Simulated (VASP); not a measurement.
# Ir (Fm-3m) in VASP: further runs

Ir is run at these levels: PBEsol; tasks: single point, relaxation of volume and atoms at fixed shape.

All numbers are computed with VASP 6.6.1; they aren't measurements. Logs are shortened: lines on timing, memory, paths and dates and some standing lists are left out, and cuts for length are marked.

## (1) The cell of the first run

It takes space group Fm-3m (No. 225, cubic). The conventional cell has a = 3.830 Å, b = 3.830 Å, c = 3.830 Å, α = 90.00°, β = 90.00°, γ = 90.00°. Ir (site symmetry m-3m) has 12 Ir at 2.71 Å within 3.6 Å.

## (2) Single point, PBEsol

File INCAR:

```
SYSTEM = Ir
ALGO     = Normal         ! electronic algorithm
EDIFF    = 1E-6           ! SCF threshold, eV
ENCUT    = 500            ! plane-wave cutoff, eV
GGA      = PS             ! functional
GGA_COMPAT= .FALSE.      
ISIF     = 2              ! what is computed and relaxed
ISMEAR   = -1             ! smearing method
LASPH    = .TRUE.         ! aspherical terms in the spheres
LCHARG   = .FALSE.        ! write CHGCAR
LREAL    = .FALSE.        ! projectors in reciprocal space
LWAVE    = .FALSE.        ! write WAVECAR
NBANDS   = 10             ! bands
NELM     = 120            ! most SCF steps
PREC     = Accurate       ! precision mode
SIGMA    = 0.05           ! smearing width, eV
```

File KPOINTS:

```
k-points
0
G
  10 10 10
  0 0 0
```

File POSCAR:

```
Ir
1.0
    0.0000000000      1.9152286371      1.9152286371
    1.9152286371      0.0000000000      1.9152286371
    1.9152286371      1.9152286371      0.0000000000
Ir
1
Direct
    0.0000000000      0.0000000000      0.0000000000
```

Potentials or basis: VASP PAW PBE potentials, release 64 (Ir).

Started as:

```console
$ cat potpaw_PBE.64/Ir/POTCAR > POTCAR
$ mpirun -np 1 vasp_std > vasp.out
```

OUTCAR:

```text
SYSTEM = Ir
   EDIFF = 1E-6
   ENCUT = 500
   GGA = PS
   ISIF = 2
   ISMEAR = -1
   LASPH = .TRUE.
   LREAL = .FALSE.
   NELM = 120
   PREC = Accurate

 ion  position               nearest neighbor table
   1  0.000  0.000  0.000-

  LATTYP: Found a face centered cubic cell.
 ALAT       =     3.8304572742

  Lattice vectors:

 A1 = (   0.0000000000,   1.9152286371,   1.9152286371)
 A2 = (   1.9152286371,   0.0000000000,   1.9152286371)
 A3 = (   1.9152286371,   1.9152286371,   0.0000000000)

Analysis of symmetry for initial positions (statically):
=====================================================================
 Subroutine PRICEL returns:
 Original cell was already a primitive cell.

 Routine SETGRP: Setting up the symmetry group for a
 face centered cubic supercell.

 Subroutine GETGRP returns: Found 48 space group operations
 (whereof 48 operations were pure point group operations)
 out of a pool of 48 trial point group operations.

The static configuration has the point symmetry O_h .

Analysis of symmetry for dynamics (positions and initial velocities):
=====================================================================
 Subroutine PRICEL returns:
 Original cell was already a primitive cell.

 Routine SETGRP: Setting up the symmetry group for a
 face centered cubic supercell.

 Subroutine GETGRP returns: Found 48 space group operations
 (whereof 48 operations were pure point group operations)
 out of a pool of 48 trial point group operations.

The dynamic configuration has the point symmetry O_h .

 Subroutine INISYM returns: Found 48 space group operations
 (whereof 48 operations are pure point group operations),
 and found     1 'primitive' translations

----------------------------------------------------------------------------------------

                                     Primitive cell

  volume of cell :      14.0505

  direct lattice vectors                    reciprocal lattice vectors
     0.000000000  1.915228637  1.915228637    -0.261065436  0.261065436  0.261065436
     1.915228637  0.000000000  1.915228637     0.261065436 -0.261065436  0.261065436
     1.915228637  1.915228637  0.000000000     0.261065436  0.261065436 -0.261065436

  length of vectors
     2.708542314  2.708542314  2.708542314     0.452178600  0.452178600  0.452178600

  position of ions in fractional coordinates (direct lattice)
     0.000000000  0.000000000  0.000000000

  ion indices of the primitive-cell ions
   primitive index   ion index
                 1           1

----------------------------------------------------------------------------------------

 KPOINTS: k-points

Automatic generation of k-mesh.
 Grid dimensions read from file:
 generate k-points for:   10   10   10

 Generating k-lattice:

  Cartesian coordinates                     Fractional coordinates (reciprocal lattice)
    -0.026106544  0.026106544  0.026106544     0.100000000  0.000000000  0.000000000
     0.026106544 -0.026106544  0.026106544     0.000000000  0.100000000  0.000000000
     0.026106544  0.026106544 -0.026106544     0.000000000  0.000000000  0.100000000

  Length of vectors
     0.045217860  0.045217860  0.045217860

  Shift w.r.t. Gamma in fractional coordinates (k-lattice)
     0.000000000  0.000000000  0.000000000

 Subroutine IBZKPT returns following result:
 ===========================================

 Found     47 irreducible k-points:

 Following reciprocal coordinates:
            Coordinates               Weight
  0.000000  0.000000  0.000000      1.000000
  0.100000  0.000000  0.000000      8.000000
  0.200000  0.000000  0.000000      8.000000
  0.300000  0.000000  0.000000      8.000000
  0.400000  0.000000  0.000000      8.000000
  0.500000  0.000000  0.000000      4.000000
[... 16 lines left out ...]
  0.300000  0.300000  0.000000      6.000000
  0.400000  0.300000  0.000000     24.000000
 [... further k-points ...]
   k-points           NKPTS =     47   k-points in BZ     NKDIM =     47   number of bands    NBANDS=     10
   number of dos      NEDOS =    301   number of ions     NIONS =      1
   total plane-waves  NPLWV =   8000
   dimension x,y,z NGX =    20 NGY =   20 NGZ =   20
   dimension x,y,z NGXF=    40 NGYF=   40 NGZF=   40
   ions per type =               1
   NGX,Y,Z   is equivalent  to a cutoff of  12.28, 12.28, 12.28 a.u.
   NGXF,Y,Z  is equivalent  to a cutoff of  24.55, 24.55, 24.55 a.u.
 SYSTEM =  Ir
   PREC   = accura    normal or accurate (medium, high low for compatibility)
   ISTART =      0    job   : 0-new  1-cont  2-samecut
   ICHARG =      2    charge: 1-file 2-atom 10-const
   ISPIN  =      1    spin polarized calculation?
   LNONCOLLINEAR =      F non collinear calculations
   LSORBIT =      F    spin-orbit coupling
   LASPH  =      T    aspherical Exc in radial PAW
   ENCUT  =  500.0 eV  36.75 Ry    6.06 a.u.   4.94  4.94  4.94*2*pi/ulx,y,z
   NELM   =    120;   NELMIN=  2; NELMDL= -5     # of ELM steps
   EDIFF  = 0.1E-05   stopping-criterion for ELM
   LREAL  =      F    real-space projection
   EDIFFG = 0.1E-04   stopping-criterion for IOM
   NSW    =      0    number of steps for IOM
   IBRION =     -1    ionic relax: 0-MD 1-quasi-New 2-CG
   NFREE  =      0    steps in history (QN), initial steepest desc. (CG)
   ISIF   =      2    stress and relaxation
   ISYM   =      2    0-nonsym 1-usesym 2-fastsym
   POTIM  = 0.5000    time-step for ionic-motion
   TEBEG  =    0.0;   TEEND  =   0.0 temperature during run
   PSTRESS=    0.0 pullay stress
   NELECT =       9.0000    total number of electrons
   NUPDOWN=      -1.0000    fix difference up-down
   EMIN   =  10.00;   EMAX   =-10.00  energy-range for DOS
   EFERMI =   0.00;   METHOD = LEGACY
   ISMEAR =    -1;   SIGMA  =   0.05  broadening in eV -4-tet -1-fermi 0-gaus
   EFERMI_NEDOS =   21; number of points for ismear=-14 and -15
   IALGO  =     38    algorithm
   IMIX   =      4    mixing-type and parameters
     AMIX     =   0.40;   BMIX     =  1.00
     AMIX_MAG =   1.60;   BMIX_MAG =  1.00
  volume/ion in A,a.u.               =      14.05        94.82
  Fermi-wavevector in a.u.,A,eV,Ry     =   1.411210  2.666801 27.096196  1.991514
  Thomas-Fermi vector in A             =   2.533085
   LORBIT       =      0    0 simple, 1 ext, 2 COOP (PROOUT), +10 PAW based schemes
   GGA     = PS    functional components
   LHFCALC =     F    Hartree Fock is set to
   AEXX    =    0.0000 exact exchange contribution
   IVDW    =     0    specifies the selected vdW correction
   LEPSILON=     F    determine dielectric tensor
   LRPA    =     F    only Hartree local field effects (RPA)
 non-spin polarized calculation
  energy-cutoff  :      500.00
  volume of cell :       14.05
 maximum number of plane-waves:       368
   NGX =  9   NGY =  9   NGZ =  9

 number of electron       9.0000000 magnetization

 Free energy of the ion-electron system (eV)
  ---------------------------------------------------
  ext. energy  EPLUGINS =         0.00000000
  ---------------------------------------------------
  free energy    TOTEN  =        -9.82772857 eV

  energy without entropy =       -9.81884394  energy(sigma->0) =       -9.82328625

 E-fermi :  10.4425     XC(G=0): -14.1417

 val. band max:       10.4243631469   @ k =  -0.3000   0.3000   0.1000
 cond. band min:      10.4613449675   @ k =  -0.4000   0.5000   0.1000
 fundamental gap:      0.0369818207
 Fermi energy:        10.4424853879

 k-point     1 :       0.0000    0.0000    0.0000
  band No.  band energies     occupation
      1      -0.8993      2.00000
      2       6.4190      2.00000
      3       6.4190      2.00000
      4       6.4190      2.00000
      5       9.1706      2.00000
      6       9.1706      2.00000
      7      24.6661      0.00000
      8      30.2888      0.00000
      9      30.2888      0.00000
     10      30.2888      0.00000

 k-point     2 :       0.1000    0.0000    0.0000
  band No.  band energies     occupation
      1      -0.4585      2.00000
      2       6.1950      2.00000
      3       6.6025      2.00000
      4       6.6025      2.00000
      5       9.0606      2.00000
      6       9.0606      2.00000
      7      25.4131      0.00000
      8      28.3785      0.00000
      9      31.0185      0.00000
     10      31.0185      0.00000

 k-point     3 :       0.2000    0.0000    0.0000
  band No.  band energies     occupation
      1       0.6881      2.00000
      2       5.8468      2.00000
      3       6.8845      2.00000
      4       6.8845      2.00000
      5       9.0732      2.00000
      6       9.0732      2.00000
      7      25.5174      0.00000
      8      27.0030      0.00000
      9      32.9819      0.00000
     10      32.9819      0.00000

 k-point     4 :       0.3000    0.0000    0.0000
  band No.  band energies     occupation
      1       1.8147      2.00000
      2       6.2946      2.00000
      3       6.7542      2.00000
      4       6.7542      2.00000
      5       9.7946      2.00000
      6       9.7946      2.00000
      7      22.6982      0.00000
      8      26.5140      0.00000
      9      33.9739      0.00000
     10      33.9739      0.00000
[... 222 lines left out ...]
 k-point    22 :      -0.2000    0.2000    0.0000
  band No.  band energies     occupation
      1       2.8096      2.00000
      2       5.1973      2.00000
      3       6.3870      2.00000
      4       7.8723      2.00000
      5       8.1460      2.00000
      6      11.6260      0.00000
      7      23.8901      0.00000
      8      27.1454      0.00000
      9      29.1093      0.00000
     10      31.3682      0.00000

 k-point    23 :       0.3000    0.3000    0.0000
  band No.  band energies     occupation
      1       2.6449      2.00000
      2       3.9170      2.00000
      3       7.5567      2.00000
      4       9.2646      2.00000
      5       9.2646      2.00000
      6      10.4705      0.72715
      7      26.8293      0.00000
      8      26.8293      0.00000
      9      28.0778      0.00000
     10      30.9144      0.00000

 k-point    24 :       0.4000    0.3000    0.0000
  band No.  band energies     occupation
      1       2.9492      2.00000
      2       3.6928      2.00000
      3       7.6555      2.00000
      4       9.4979      2.00000
      5      11.1615      0.00000
      6      11.1773      0.00000
      7      23.2278      0.00000
      8      25.4925      0.00000
      9      26.4671      0.00000
     10      31.4194      0.00000

 [... further k-points ...]

------------------------ aborting loop because EDIFF is reached ----------------------------------------

  FORCE on cell =-STRESS in cart. coord.  units (eV):
  Direction    XX          YY          ZZ          XY          YZ          ZX
  --------------------------------------------------------------------------------------
  -------------------------------------------------------------------------------------
  Total        0.0869549      0.0869549      0.0869549      0.0000000     -0.0000000      0.0000000
  in kB        9.9154609      9.9154609      9.9154609      0.0000000     -0.0000000      0.0000000
  external PRESSURE =       9.9154609 kB  Pullay stress =       0.0000000 kB

 VOLUME and BASIS-vectors are now :
 -----------------------------------------------------------------------------
  energy-cutoff  :      500.00
  volume of cell :       14.05
      direct lattice vectors                 reciprocal lattice vectors
     0.000000000  1.915228637  1.915228637    -0.261065436  0.261065436  0.261065436
     1.915228637  0.000000000  1.915228637     0.261065436 -0.261065436  0.261065436
     1.915228637  1.915228637  0.000000000     0.261065436  0.261065436 -0.261065436

 POSITION                                       TOTAL-FORCE (eV/Angst)
 -----------------------------------------------------------------------------------
      0.00000      0.00000      0.00000         0.000000      0.000000      0.000000
 -----------------------------------------------------------------------------------
    total drift:                                0.000000     -0.000000     -0.000000

  FREE ENERGIE OF THE ION-ELECTRON SYSTEM (eV)
  ---------------------------------------------------
  free  energy   TOTEN  =        -9.8277285740 eV

  energy  without entropy=       -9.8188439358  energy(sigma->0) =       -9.82328625
```

Wall time 8.3 s (1 thread of Intel Xeon (Emerald Rapids), shared host); peak memory 0.13 GiB.

Results:

* Free energy: -9.8277 eV
* Pressure: 1.0 GPa
* Band gap on the k mesh: zero (an odd number of electrons rules out a gap without spin polarisation)

Levels at points of the mesh, in eV from the Fermi level:
| k point | band 2 | band 3 | band 4 | band 5 | band 6 | band 7 |
| --- | --- | --- | --- | --- | --- | --- |
| (0.00, 0.00, 0.00) | -4.02 | -4.02 | -4.02 | -1.27 | -1.27 | 14.22 |
| (0.50, 0.00, 0.00) | -4.12 | -4.12 | -0.91 | 0.84 | 0.84 | 7.22 |
| (0.50, 0.50, 0.00) | -7.52 | 0.82 | 1.42 | 1.42 | 1.57 | 10.48 |

Caveat: the PAW data sets were made with another functional, which shifts forces and pressure a little; spin-orbit coupling is left out, which moves the levels of the heavy elements.

## (3) Relaxation of volume and atoms at fixed shape, PBEsol

File INCAR:

```
SYSTEM = Ir
ALGO = Normal
EDIFF = 1E-7
EDIFFG = -0.02
ENCUT = 500
GGA = PS
GGA_COMPAT = .FALSE.
IBRION = 2
ISIF = 8
ISMEAR = -1
LASPH = .TRUE.
LCHARG = .FALSE.
LREAL = .FALSE.
LWAVE = .FALSE.
NELM = 120
NELMIN = 4
NSW = 60
PREC = Accurate
SIGMA = 0.05
```

KPOINTS is that of step 2.

File POSCAR:

```
Ir
1.0
    0.0000000000      1.9156000000      1.9156000000
    1.9156000000      0.0000000000      1.9156000000
    1.9156000000      1.9156000000      0.0000000000
Ir
1
Direct
    0.0000000000      0.0000000000      0.0000000000
```

Potentials or basis: VASP PAW PBE potentials, release 64 (Ir).

Started as:

```console
$ cat potpaw_PBE.64/Ir/POTCAR > POTCAR
$ mpirun -np 1 vasp_std > vasp.out
```

It took 14 s on 1 thread of Intel Xeon 8481C, shared host; peak memory 0.14 GiB.

Results (log left out):

| Property | Result |
| --- | --- |
| Free energy | -9.8278 eV |
| Relaxed volume | 14.09 Å³/atom |
| Relaxed cell | a = 2.711 Å, b = 2.711 Å, c = 2.711 Å, α = 60.00°, β = 60.00°, γ = 60.00° |
| Space group after relaxing (to 0.1 Å) | Fm-3m (No. 225) |
| Energy gained by relaxing | 0.1 meV/atom |
| Ionic steps | 3 |
| Pressure after relaxing | 0.0 GPa |
| Band gap on the k mesh | zero (an odd number of electrons rules out a gap without spin polarisation) |

Final structure:
```xyz
1
Lattice="0.0000 1.9168 1.9168 1.9168 0.0000 1.9168 1.9168 1.9168 0.0000" Properties=species:S:1:pos:R:3 pbc="T T T"
Ir    0.0000    0.0000    0.0000
```

Levels at points of the mesh, in eV from the Fermi level:
```
           k point  band 1  band 2  band 3  band 4  band 5  band 6  band 7  band 8
(0.00, 0.00, 0.00)  -11.31   -4.01   -4.01   -4.01   -1.27   -1.27   14.23   19.84
(0.50, 0.00, 0.00)   -8.27   -4.10   -4.10   -0.91    0.84    0.84    7.19   13.76
(0.50, 0.50, 0.00)   -8.07   -7.49    0.82    1.41    1.41    1.57   10.45   11.61
```

Caveat: the PAW data sets were made with another functional, which shifts forces and pressure a little; spin-orbit coupling is left out, which moves the levels of the heavy elements.

The gap in the log of VASP goes by the Fermi energy; the results here count the filled bands.